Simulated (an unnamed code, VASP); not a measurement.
**Two plane-wave programs on MgI2**

```
CELL_PARAMETERS angstrom
4.13073 0.00000 0.00000
-2.06536 3.57731 0.00000
0.00000 0.00000 6.91897
ATOMIC_POSITIONS crystal
Mg 0.00000 0.00000 0.00000
I 0.33333 0.66667 0.75915
I 0.66667 0.33333 0.24085
```

Change from the starting cell: strain along c alone, the other axes held, atoms relaxed: -1.5 %.

Alike in both runs: functional PBEsol; k mesh 6 × 6 × 4; occupations gaussian, width 0.02 eV; no spin polarisation.

The unnamed code relaxed the structure, and its values are those at the end. VASP's run is a single point on that final structure, the one shown.

|  | VASP | unnamed code |
| --- | --- | --- |
| version | VASP 6.6.1 | unnamed code |
| potentials or method | VASP PAW PBE potentials, release 64 (Mg, I) | scalar-relativistic, plane waves, PAW |
| plane-wave cutoff (eV) | 520 | 420 |
| valence electrons in the cell | 16 | 44 |

```csv
,VASP,unnamed code,unnamed code less VASP
gap on the k mesh at the Fermi level (eV),3.52,3.54,+0.015
least direct gap on the mesh (eV),3.68,3.69,+0.010
pressure (GPa),0.1,0.1,+0.03
rms of the force components (eV/Å),0.003,0.001,-0.0019
```

VASP's potentials were made for PBE, not for PBEsol. The functional is the same, so the differences come from potentials, cutoffs and numerics. VASP's potentials hold 16 valence electrons a cell and the unnamed code's 44, so a difference there can come from the potentials and not from the codes. The unnamed code's warnings: stress scf threshold loose.

Spin-orbit coupling is off throughout.

Run times:

|  | unnamed code | VASP |
| --- | --- | --- |
| wall time | 11 s | not given |
| run on | 1 thread | 1 core |
| processor | Arm Neoverse V2 | AMD EPYC 9R45 (Zen 5) |
| launch command | `dft run input.yaml --threads 1 --pin off --max-ram 2560MiB --backend cpu --events-out ev --progress --plain --runs-dir out` | `mpirun -np 1 vasp_std > vasp.out` |

Each run was timed once on a shared host, so it is rough. The unnamed code's time covers its whole relaxation, of 4 steps. The unnamed code was a development build. These times show the scale of the cost.
